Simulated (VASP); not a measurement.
# Mo (Cmcm) in VASP: further runs

Runs on Mo. Level: PBEsol. Tasks: single point.

Everything below comes from runs of VASP 6.6.1. Logs are shortened: lines on timing, memory, paths and dates and some standing lists are left out, and cuts for length are marked.

## Step 1: The cell of the first run

Symmetry: Cmcm, No. 63, orthorhombic system. Conventional cell: a = 3.129 Å, b = 4.426 Å, c = 4.426 Å, α = 90.00°, β = 90.00°, γ = 90.00°. Mo (site symmetry m2m) has 14 Mo at 2.71 to 3.58 Å within 3.6 Å.

## Step 2: Single point, PBEsol (atoms displaced along a vibrational mode)

The input, INCAR:

```
PREC = Accurate ; ENCUT = 520
EDIFF = 1E-6 ; ISMEAR = 0
SIGMA = 0.15 ; LREAL = False
LASPH = True ; NELM = 80
ALGO = Fast ; ISIF = 2
LWAVE = False ; LCHARG = False
GGA = PS ; NBANDS = 21
```

The input, KPOINTS:

```
regular mesh
0
Gamma
  24 24 14
```

The input, POSCAR:

```
Mo
1.0
   -1.5646534271      1.5646534271      1.5646534271
    1.5646534271     -1.5646534271      1.5646534271
    3.1293068543      3.1293068543      0.0000000000
Mo
2
Direct
    0.0677888249     -0.0677888249      0.0000000000
    0.4322111751      0.5677888249      0.5000000000
```

Potentials or basis: VASP PAW PBE potentials, release 64 (Mo_sv).

On the command line:

```sh
$ cat potpaw_PBE.64/Mo_sv/POTCAR > POTCAR
$ mpirun -np 1 vasp_std > vasp.out
```

OUTCAR:

```text
PREC = Accurate
   ENCUT = 520
   EDIFF = 1E-6
   ISMEAR = 0
   LREAL = False
   LASPH = True
   NELM = 80
   ISIF = 2
   GGA = PS

 ion  position               nearest neighbor table
   1  0.068  0.932  0.000-   2 2.74   2 2.74   2 2.78   2 2.78   2 2.78   2 2.78
   2  0.432  0.568  0.500-   1 2.74   1 2.74   1 2.78   1 2.78   1 2.78   1 2.78

  LATTYP: Found a base centered orthorhombic cell.
 ALAT       =     3.1293068542
 B/A-ratio  =     1.4142135624
 C/A-ratio  =     1.4142135624

  Lattice vectors:

 A1 = (  -1.5646534271,   1.5646534271,   1.5646534271)
 A2 = (   1.5646534271,  -1.5646534271,   1.5646534271)
 A3 = (   3.1293068543,   3.1293068543,   0.0000000000)

Analysis of symmetry for initial positions (statically):
=====================================================================
 Subroutine PRICEL returns:
 Original cell was already a primitive cell.

 Routine SETGRP: Setting up the symmetry group for a
 base centered orthorhombic supercell.

 Subroutine GETGRP returns: Found  8 space group operations
 (whereof  4 operations were pure point group operations)
 out of a pool of  8 trial point group operations.

The static configuration has the point symmetry C_2v.
 The point group associated with its full space group is D_2h.

Analysis of symmetry for dynamics (positions and initial velocities):
=====================================================================
 Subroutine PRICEL returns:
 Original cell was already a primitive cell.

 Routine SETGRP: Setting up the symmetry group for a
 base centered orthorhombic supercell.

 Subroutine GETGRP returns: Found  8 space group operations
 (whereof  4 operations were pure point group operations)
 out of a pool of  8 trial point group operations.

The dynamic configuration has the point symmetry C_2v.
 The point group associated with its full space group is D_2h.

 Subroutine INISYM returns: Found  8 space group operations
 (whereof  4 operations are pure point group operations),
 and found     1 'primitive' translations

----------------------------------------------------------------------------------------

                                     Primitive cell

  volume of cell :      30.6439

  direct lattice vectors                    reciprocal lattice vectors
    -1.564653427  1.564653427  1.564653427    -0.159779793  0.159779793  0.319559585
     1.564653427 -1.564653427  1.564653427     0.159779793 -0.159779793  0.319559585
     3.129306854  3.129306854  0.000000000     0.159779793  0.159779793  0.000000000

  length of vectors
     2.710059232  2.710059232  4.425508194     0.391378963  0.391378963  0.225962750

  position of ions in fractional coordinates (direct lattice)
     0.067788825  0.932211175  0.000000000
     0.432211175  0.567788825  0.500000000

  ion indices of the primitive-cell ions
   primitive index   ion index
                 1           1
                 2           2

----------------------------------------------------------------------------------------

 KPOINTS: regular mesh

Automatic generation of k-mesh.
 Grid dimensions read from file:
 generate k-points for:   24   24   14

 Generating k-lattice:

  Cartesian coordinates                     Fractional coordinates (reciprocal lattice)
    -0.006657491  0.006657491  0.013314983     0.041666667  0.000000000  0.000000000
     0.006657491 -0.006657491  0.013314983     0.000000000  0.041666667  0.000000000
     0.011412842  0.011412842  0.000000000     0.000000000  0.000000000  0.071428571

  Length of vectors
     0.016307457  0.016307457  0.016140196

  Shift w.r.t. Gamma in fractional coordinates (k-lattice)
     0.000000000  0.000000000  0.000000000

 Subroutine IBZKPT returns following result:
 ===========================================

 Found   1256 irreducible k-points:

 Following reciprocal coordinates:
            Coordinates               Weight
  0.000000  0.000000  0.000000      1.000000
  0.041667  0.000000  0.000000      4.000000
  0.083333  0.000000  0.000000      4.000000
  0.125000  0.000000  0.000000      4.000000
  0.166667  0.000000  0.000000      4.000000
  0.208333  0.000000  0.000000      4.000000
[... 16 lines left out ...]
  0.416667  0.041667  0.000000      4.000000
  0.458333  0.041667  0.000000      4.000000
 [... further k-points ...]
   k-points           NKPTS =   1256   k-points in BZ     NKDIM =   1256   number of bands    NBANDS=     21
   number of dos      NEDOS =    301   number of ions     NIONS =      2
   total plane-waves  NPLWV =  14400
   dimension x,y,z NGX =    20 NGY =   20 NGZ =   36
   dimension x,y,z NGXF=    40 NGYF=   40 NGZF=   72
   ions per type =               2
   NGX,Y,Z   is equivalent  to a cutoff of  12.27, 12.27, 13.52 a.u.
   NGXF,Y,Z  is equivalent  to a cutoff of  24.54, 24.54, 27.05 a.u.
 SYSTEM =  unknown system
   PREC   = accura    normal or accurate (medium, high low for compatibility)
   ISTART =      0    job   : 0-new  1-cont  2-samecut
   ICHARG =      2    charge: 1-file 2-atom 10-const
   ISPIN  =      1    spin polarized calculation?
   LNONCOLLINEAR =      F non collinear calculations
   LSORBIT =      F    spin-orbit coupling
   LASPH  =      T    aspherical Exc in radial PAW
   ENCUT  =  520.0 eV  38.22 Ry    6.18 a.u.   5.04  5.04  8.23*2*pi/ulx,y,z
   NELM   =     80;   NELMIN=  2; NELMDL= -5     # of ELM steps
   EDIFF  = 0.1E-05   stopping-criterion for ELM
   LREAL  =      F    real-space projection
   EDIFFG = 0.1E-04   stopping-criterion for IOM
   NSW    =      0    number of steps for IOM
   IBRION =     -1    ionic relax: 0-MD 1-quasi-New 2-CG
   NFREE  =      0    steps in history (QN), initial steepest desc. (CG)
   ISIF   =      2    stress and relaxation
   ISYM   =      2    0-nonsym 1-usesym 2-fastsym
   POTIM  = 0.5000    time-step for ionic-motion
   TEBEG  =    0.0;   TEEND  =   0.0 temperature during run
   PSTRESS=    0.0 pullay stress
   NELECT =      28.0000    total number of electrons
   NUPDOWN=      -1.0000    fix difference up-down
   EMIN   =  10.00;   EMAX   =-10.00  energy-range for DOS
   EFERMI =   0.00;   METHOD = LEGACY
   ISMEAR =     0;   SIGMA  =   0.15  broadening in eV -4-tet -1-fermi 0-gaus
   EFERMI_NEDOS =   21; number of points for ismear=-14 and -15
   IALGO  =     68    algorithm
   IMIX   =      4    mixing-type and parameters
     AMIX     =   0.40;   BMIX     =  1.00
     AMIX_MAG =   1.60;   BMIX_MAG =  1.00
  volume/ion in A,a.u.               =      15.32       103.40
  Fermi-wavevector in a.u.,A,eV,Ry     =   1.588593  3.002006 34.336047  2.523628
  Thomas-Fermi vector in A             =   2.687573
   LORBIT       =      0    0 simple, 1 ext, 2 COOP (PROOUT), +10 PAW based schemes
   GGA     = PS    functional components
   LHFCALC =     F    Hartree Fock is set to
   AEXX    =    0.0000 exact exchange contribution
   IVDW    =     0    specifies the selected vdW correction
   LEPSILON=     F    determine dielectric tensor
   LRPA    =     F    only Hartree local field effects (RPA)
 non-spin polarized calculation
 RMM-DIIS sequential band-by-band and
 Gauss-broadening in eV      SIGMA  =   0.15
  energy-cutoff  :      520.00
  volume of cell :       30.64
 maximum number of plane-waves:       854
   NGX = 11   NGY = 11   NGZ = 17

 number of electron      27.9999998 magnetization

 Free energy of the ion-electron system (eV)
  ---------------------------------------------------
  ext. energy  EPLUGINS =         0.00000000
  ---------------------------------------------------
  free energy    TOTEN  =       -22.80515960 eV

  energy without entropy =      -22.78039787  energy(sigma->0) =      -22.79277873

 E-fermi :  12.5716     XC(G=0): -13.6190

 val. band max:       12.5692029219   @ k =  -0.3333   0.2500   0.3571
 cond. band min:      12.5717764488   @ k =  -0.2917   0.2083   0.4286
 fundamental gap:      0.0025735270
 Fermi energy:        12.5715578832

 k-point     1 :       0.0000    0.0000    0.0000
  band No.  band energies     occupation
      1     -48.3029      2.00000
      2     -47.9997      2.00000
      3     -23.0536      2.00000
      4     -21.9560      2.00000
      5     -21.6695      2.00000
      6     -21.6566      2.00000
[... 13 lines left out ...]
     20      16.1462      0.00000
     21      24.2294      0.00000

 k-point     2 :       0.0417    0.0000    0.0000
  band No.  band energies     occupation
      1     -48.2993      2.00000
      2     -47.9983      2.00000
      3     -23.0458      2.00000
      4     -21.9651      2.00000
      5     -21.6893      2.00000
      6     -21.6594      2.00000
[... 13 lines left out ...]
     20      16.5398      0.00000
     21      24.2200      0.00000

 k-point     3 :       0.0833    0.0000    0.0000
  band No.  band energies     occupation
      1     -48.2889      2.00000
      2     -47.9944      2.00000
      3     -23.0227      2.00000
      4     -21.9955      2.00000
      5     -21.7289      2.00000
      6     -21.6889      2.00000
[... 13 lines left out ...]
     20      17.3542      0.00000
     21      24.1840      0.00000

 k-point     4 :       0.1250    0.0000    0.0000
  band No.  band energies     occupation
      1     -48.2721      2.00000
      2     -47.9883      2.00000
      3     -22.9851      2.00000
      4     -22.0546      2.00000
      5     -21.7845      2.00000
      6     -21.7462      2.00000
[... 13 lines left out ...]
     20      18.2792      0.00000
     21      24.1044      0.00000

 k-point     5 :       0.1667    0.0000    0.0000
  band No.  band energies     occupation
      1     -48.2498      2.00000
      2     -47.9807      2.00000
      3     -22.9341      2.00000
      4     -22.1459      2.00000
      5     -21.8853      2.00000
      6     -21.7882      2.00000
[... 13 lines left out ...]
     20      19.2457      0.00000
     21      23.9687      0.00000

 k-point     6 :       0.2083    0.0000    0.0000
  band No.  band energies     occupation
      1     -48.2232      2.00000
      2     -47.9725      2.00000
      3     -22.8715      2.00000
      4     -22.2629      2.00000
      5     -22.0182      2.00000
      6     -21.8133      2.00000
[... 13 lines left out ...]
     20      20.2264      0.00000
     21      23.7808      0.00000

 k-point     7 :       0.2500    0.0000    0.0000
  band No.  band energies     occupation
      1     -48.1936      2.00000
      2     -47.9644      2.00000
      3     -22.7995      2.00000
      4     -22.3936      2.00000
      5     -22.1634      2.00000
      6     -21.8304      2.00000
[... 13 lines left out ...]
     20      21.2033      0.00000
     21      23.5645      0.00000
[... 291 lines left out ...]
      1     -48.1517      2.00000
      2     -47.9589      2.00000
      3     -22.6856      2.00000
      4     -22.5442      2.00000
      5     -22.3228      2.00000
      6     -21.8799      2.00000
[... 13 lines left out ...]
     20      22.5755      0.00000
     21      23.2730      0.00000

 k-point    21 :       0.3333    0.0417    0.0000
  band No.  band energies     occupation
      1     -48.1215      2.00000
      2     -47.9544      2.00000
      3     -22.6648      2.00000
      4     -22.6041      2.00000
      5     -22.4523      2.00000
      6     -21.8874      2.00000
[... 13 lines left out ...]
     20      22.9834      0.00000
     21      23.2412      0.00000

 k-point    22 :       0.3750    0.0417    0.0000
  band No.  band energies     occupation
      1     -48.0944      2.00000
      2     -47.9521      2.00000
      3     -22.7662      2.00000
      4     -22.5623      2.00000
      5     -22.5270      2.00000
      6     -21.8908      2.00000
[... 13 lines left out ...]
     20      22.0569      0.00000
     21      23.2234      0.00000

 k-point    23 :       0.4167    0.0417    0.0000
  band No.  band energies     occupation
      1     -48.0728      2.00000
      2     -47.9516      2.00000
      3     -22.8416      2.00000
      4     -22.6456      2.00000
      5     -22.4627      2.00000
      6     -21.8908      2.00000
[... 13 lines left out ...]
     20      21.1321      0.00000
     21      23.3682      0.00000

 k-point    24 :       0.4583    0.0417    0.0000
  band No.  band energies     occupation
      1     -48.0597      2.00000
      2     -47.9515      2.00000
      3     -22.8862      2.00000
      4     -22.6967      2.00000
      5     -22.4228      2.00000
      6     -21.8880      2.00000
[... 13 lines left out ...]
     20      20.2559      0.00000
     21      23.5494      0.00000

 [... further k-points ...]
[... 5 lines left out ...]
  --------------------------------------------------------------------------------------
  -------------------------------------------------------------------------------------
  Total        1.5391101      1.5391101      0.0124443      2.2391207      0.0000000      0.0000000
  in kB       80.4703388     80.4703388      0.6506363    117.0694623      0.0000000      0.0000000
  external PRESSURE =      53.8637713 kB  Pullay stress =       0.0000000 kB

 VOLUME and BASIS-vectors are now :
 -----------------------------------------------------------------------------
  energy-cutoff  :      520.00
  volume of cell :       30.64
      direct lattice vectors                 reciprocal lattice vectors
    -1.564653427  1.564653427  1.564653427    -0.159779793  0.159779793  0.319559585
     1.564653427 -1.564653427  1.564653427     0.159779793 -0.159779793  0.319559585
     3.129306854  3.129306854  0.000000000     0.159779793  0.159779793  0.000000000

 POSITION                                       TOTAL-FORCE (eV/Angst)
 -----------------------------------------------------------------------------------
      1.35252     -1.35252      1.56465         0.933459     -0.933459      0.000000
      1.77679      1.35252      1.56465        -0.933459      0.933459      0.000000
 -----------------------------------------------------------------------------------
    total drift:                                0.000000     -0.000000      0.000000

  FREE ENERGIE OF THE ION-ELECTRON SYSTEM (eV)
  ---------------------------------------------------
  free  energy   TOTEN  =       -22.8051595953 eV

  energy  without entropy=      -22.7803978663  energy(sigma->0) =      -22.79277873
```

Run time: 4.7 min. Hardware: 1 thread of Intel Xeon 8481C, shared host; peak memory 0.68 GiB.

Results:

| Quantity | Value |
| --- | --- |
| Free energy | -22.8052 eV |
| Pressure | 5.4 GPa |
| Largest force | 1.320 eV/Å |
| Band gap on the k mesh | zero (bands 14 and 15 overlap by 2.33 eV) |

Forces in eV/Å, atoms in the order of the input:
```
Mo   0.933 -0.933  0.000
Mo  -0.933  0.933  0.000
```

Stress tensor (GPa, compression positive):
```
 8.05 11.71  0.00
11.71  8.05  0.00
 0.00  0.00  0.07
```

Caveat: the cell differs from its parent crystal (atoms displaced along a vibrational mode); the stress differs along the axes, from 0 to 8 GPa; the PAW data sets were made with another functional, which shifts forces and pressure a little.

(Continued in part 2 of 2.)
